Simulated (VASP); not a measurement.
# Co (P6/mmm) in VASP: further runs, part 3 of 3

VASP 6.6.1.

### Step 5. Relaxation of cell and atoms, revPBE

This run uses another cell than the first one, of 11.07 Å³/atom, 0.953 times its volume.

INCAR reads:

```
SYSTEM = Co
PREC = Accurate ; ENCUT = 600
EDIFF = 1E-7 ; ISMEAR = -1
SIGMA = 0.1 ; LREAL = .False.
LASPH = .True. ; NELM = 100
ALGO = Normal ; ISIF = 3
LWAVE = .False. ; LCHARG = .False.
GGA = RE ; IBRION = 2
NSW = 80 ; EDIFFG = -0.01
```

KPOINTS reads:

```
Automatic mesh
0
Gamma
  9 9 13
  0 0 0
```

POSCAR reads:

```
Co
1.0
    3.9701439143      0.0000000000      0.0000000000
   -1.9850719572      3.4382454865      0.0000000000
    0.0000000000      0.0000000000      2.4336982195
Co
3
Direct
    0.0000000000      0.0000000000      0.0000000000
    0.3333333333      0.6666666667      0.5000000000
    0.6666666667      0.3333333333      0.5000000000
```

Potentials or basis: VASP PAW PBE potentials, release 64 (Co).

Command:

```
$ cat potpaw_PBE.64/Co/POTCAR > POTCAR
$ mpirun -np 1 vasp_std > vasp.out
```

OUTCAR:

```text
SYSTEM = Co
   PREC = Accurate
   ENCUT = 600
   EDIFF = 1E-7
   ISMEAR = -1
   LREAL = .False.
   LASPH = .True.
   NELM = 100
   ISIF = 3
   GGA = RE
   IBRION = 2
   NSW = 80
   EDIFFG = -0.01

 ion  position               nearest neighbor table
   1  0.000  0.000  0.000-   2 2.60   3 2.60   2 2.60   3 2.60   3 2.60   3 2.60   2 2.60   2 2.60
                             3 2.60   3 2.60   2 2.60   2 2.60
   2  0.333  0.667  0.500-   3 2.29   3 2.29   3 2.29   1 2.60   1 2.60   1 2.60   1 2.60   1 2.60
                             1 2.60
   3  0.667  0.333  0.500-   2 2.29   2 2.29   2 2.29   1 2.60   1 2.60   1 2.60   1 2.60   1 2.60
                             1 2.60

  LATTYP: Found a hexagonal cell.
 ALAT       =     3.9701439143
 C/A-ratio  =     0.6130000000

  Lattice vectors:

 A1 = (   3.9701439143,   0.0000000000,   0.0000000000)
 A2 = (  -1.9850719572,   3.4382454865,   0.0000000000)
 A3 = (   0.0000000000,   0.0000000000,   2.4336982195)

Analysis of symmetry for initial positions (statically):
=====================================================================
 Subroutine PRICEL returns:
 Original cell was already a primitive cell.

 Routine SETGRP: Setting up the symmetry group for a
 hexagonal supercell.

 Subroutine GETGRP returns: Found 24 space group operations
 (whereof 24 operations were pure point group operations)
 out of a pool of 24 trial point group operations.

The static configuration has the point symmetry D_6h.

Analysis of symmetry for dynamics (positions and initial velocities):
[... 149 lines left out ...]
 NGX is ok and might be reduce to    32
   NGX = 15   NGY = 15   NGZ =  9

--------------------------------------- Ionic step        1  -------------------------------------------

 number of electron      27.0000007 magnetization

 Free energy of the ion-electron system (eV)
  ---------------------------------------------------
  ext. energy  EPLUGINS =         0.00000000
  ---------------------------------------------------
  free energy    TOTEN  =       -18.84949150 eV

  energy without entropy =      -18.53097918  energy(sigma->0) =      -18.69023534

 E-fermi :   9.9446     XC(G=0): -13.2085

 val. band max:        9.9436382520   @ k =   0.4444  -0.0000   0.0000
 cond. band min:       9.9458491048   @ k =   0.1111   0.1111   0.2308
 fundamental gap:      0.0022108528
 Fermi energy:         9.9445743660

 k-point     1 :       0.0000    0.0000    0.0000
  band No.  band energies     occupation
      1       1.2845      2.00000
      2       6.0800      2.00000
      3       7.2580      2.00000
      4       7.2580      2.00000
      5       7.2771      2.00000
      6       7.2771      2.00000
[... 618 lines left out ...]
--------------------------------------- Ionic step        5  -------------------------------------------

 number of electron      27.0000007 magnetization

 Free energy of the ion-electron system (eV)
  ---------------------------------------------------
  ext. energy  EPLUGINS =         0.00000000
  ---------------------------------------------------
  free energy    TOTEN  =       -18.87150860 eV

  energy without entropy =      -18.56497489  energy(sigma->0) =      -18.71824175

 E-fermi :  10.4112     XC(G=0): -13.3945

 val. band max:       10.4100470559   @ k =   0.4444  -0.0000   0.0000
 cond. band min:      10.4118117320   @ k =   0.1111   0.1111   0.2308
 fundamental gap:      0.0017646762
 Fermi energy:        10.4111900227

 k-point     1 :       0.0000    0.0000    0.0000
  band No.  band energies     occupation
      1       1.5443      2.00000
      2       6.3679      2.00000
      3       7.6045      2.00000
      4       7.6045      2.00000
      5       7.6204      2.00000
      6       7.6204      2.00000
[... 501 lines left out ...]
  FREE ENERGIE OF THE ION-ELECTRON SYSTEM (eV)
  ---------------------------------------------------
  free  energy   TOTEN  =       -18.8715086005 eV

  energy  without entropy=      -18.5649748901  energy(sigma->0) =      -18.71824175

 reached required accuracy - stopping structural energy minimisation
```

CONTCAR:

```text
Co
   1.00000000000000
     3.9290389362395337    0.0000000000005989   -0.0000000000000000
    -1.9645194681687308    3.4026475312762150    0.0000000000000000
     0.0000000000000000    0.0000000000000000    2.4081865698794744
  Co
     3
Direct
     1.0000000000000000    1.0000000000000000    1.0000000000000000
     0.3333333332999970    0.6666666667000030    0.5000000000000000
     0.6666666667000030    0.3333333332999970    0.5000000000000000

  0.00000000E+00  0.00000000E+00  0.00000000E+00
  0.00000000E+00  0.00000000E+00  0.00000000E+00
  0.00000000E+00  0.00000000E+00  0.00000000E+00
```

Run time: 10 min. Hardware: 1 thread of AMD EPYC 7R13, shared host; peak memory 0.16 GiB.

Results:

```
Free energy                            : -18.8715 eV
Relaxed volume                         : 10.73 Å³/atom
Relaxed cell                           : a = 3.929 Å, b = 3.929 Å, c = 2.408 Å, α = 90.00°, β = 90.00°, γ = 120.00°
Space group after relaxing (to 0.05 Å) : P6/mmm (No. 191)
Energy gained by relaxing              : 7.3 meV/atom
Ionic steps                            : 5
Pressure after relaxing                : -0.1 GPa
```

The path:
```csv
step,energy change (eV),largest force (eV/Å),pressure (GPa),volume (Å³)
1,0.0000,0.0000,-6.53,33.22
2,0.0048,0.0000,8.22,31.10
3,-0.0220,0.0000,-0.01,32.18
4,-0.0220,0.0000,0.12,32.16
5,-0.0220,0.0000,-0.11,32.20
```

Final structure:
```
CELL_PARAMETERS angstrom
3.92904 0.00000 0.00000
-1.96452 3.40265 0.00000
0.00000 0.00000 2.40819
ATOMIC_POSITIONS crystal
Co 0.00000 0.00000 0.00000
Co 0.33333 0.66667 0.50000
Co 0.66667 0.33333 0.50000
```

Caveat: the PAW data sets were made with another functional, which shifts forces and pressure a little; the run has no spin polarisation. Spin polarisation is off, so any magnetic state and its effect on volume and gap are missing.

### Step 6. The runs side by side

| task | cell | k mesh | cutoff (eV) | gap on the mesh (eV) | pressure (GPa) |
| --- | --- | --- | --- | --- | --- |
| single point | a = 4.034, b = 4.034, c = 2.474 Å, angles 90.0, 90.0, 120.0°, 3 atoms | 10 × 10 × 15 | 520 | none | -14.5 |
| single point | a = 4.083, b = 4.083, c = 2.504 Å, angles 90.0, 90.0, 120.0°, 3 atoms | 10 × 10 × 15 | 520 | none | -19.4 |
| single point | a = 3.932, b = 3.932, c = 2.411 Å, angles 90.0, 90.0, 120.0°, 3 atoms | 12 × 12 × 17 | 520 | none | -0.4 |
| relaxation of cell and atoms | relaxed from a = 3.970, b = 3.970, c = 2.434 Å, angles 90.0, 90.0, 120.0°, 3 atoms | 9 × 9 × 13 | 600 | none | -0.1 |

Alike in all rows: level revPBE; potentials or basis VASP PAW PBE potentials, release 64 (Co); no spin polarisation; smearing fermi-dirac 0.1 eV.

Caveats: the PAW data sets were made with another functional, which shifts forces and pressure a little; the run has no spin polarisation.

Absolute energies hang on the potentials; compare differences alone.
